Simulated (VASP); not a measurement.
Here is a VASP 6.6.1 calculation.

File INCAR:

```
  PREC = Accurate
  ENCUT = 520
  EDIFF = 1E-7
  ISMEAR = 0
  SIGMA = 0.1
  LREAL = F
  LASPH = T
  NELM = 80
  ALGO = Normal
  ISIF = 2
  LWAVE = F
  LCHARG = F
  LDIPOL = T
  IDIPOL = 3
  DIPOL = 0.5 0.5 0.320
  GGA = PE
  NBANDS = 87
```

Contents of KPOINTS:

```
regular mesh
0
Gamma
  5 5 1
```

The input POSCAR:

```
Ti12S
1.0
    5.8150893847      0.0000000000      0.0000000000
    0.0000000000      5.8150893847      0.0000000000
    0.0000000000      0.0000000000     19.3059825527
Ti S
12 1
Direct
    0.2500000000      0.2500000000      0.2071896620
    0.2500000000      0.7500000000      0.2071896620
    0.7500000000      0.2500000000      0.2071896620
    0.7500000000      0.7500000000      0.2071896620
    0.0000000000      0.0000000000      0.3057583567
    0.0000000000      0.5000000000      0.3057583567
    0.5000000000      0.0000000000      0.3057583567
    0.5000000000      0.5000000000      0.3057583567
    0.2500000000      0.2500000000      0.4043297217
    0.2500000000      0.7500000000      0.4043297217
    0.7500000000      0.2500000000      0.4043297217
    0.7500000000      0.7500000000      0.4043297217
    0.4166666667      0.4166666667      0.4957402973
```

Potentials or basis: VASP PAW PBE potentials, release 64 (Ti_sv, S).

Launch:

```console
$ cat potpaw_PBE.64/Ti_sv/POTCAR potpaw_PBE.64/S/POTCAR > POTCAR
$ mpirun -np 1 vasp_std > vasp.out
```

Q: What does it give for the largest force?

A: 1.527 eV/Å.

Q: Predict the band gap on the k mesh.

A: Zero (bands 75 and 76 overlap by 0.20 eV).

Forces in eV/Å, atoms in the order of the input:
```
Ti   0.021  0.021  0.014
Ti   0.026 -0.004  0.038
Ti  -0.004  0.026  0.038
Ti  -0.027 -0.027  0.092
Ti  -0.015 -0.015 -0.253
Ti  -0.045  0.046 -0.189
Ti   0.046 -0.045 -0.189
Ti   0.021  0.021 -0.666
Ti  -0.438 -0.438 -0.374
Ti   0.004 -0.555  0.626
Ti  -0.555  0.004  0.626
Ti  -0.113 -0.113  0.233
S    1.079  1.079  0.002
```

Time and hardware: the PBE single point behind this (13 atoms in its input) took 25 min (wall time) on one MPI rank of Intel Xeon 6975P-C (Granite Rapids). The host was shared with other jobs, which can slow a run.
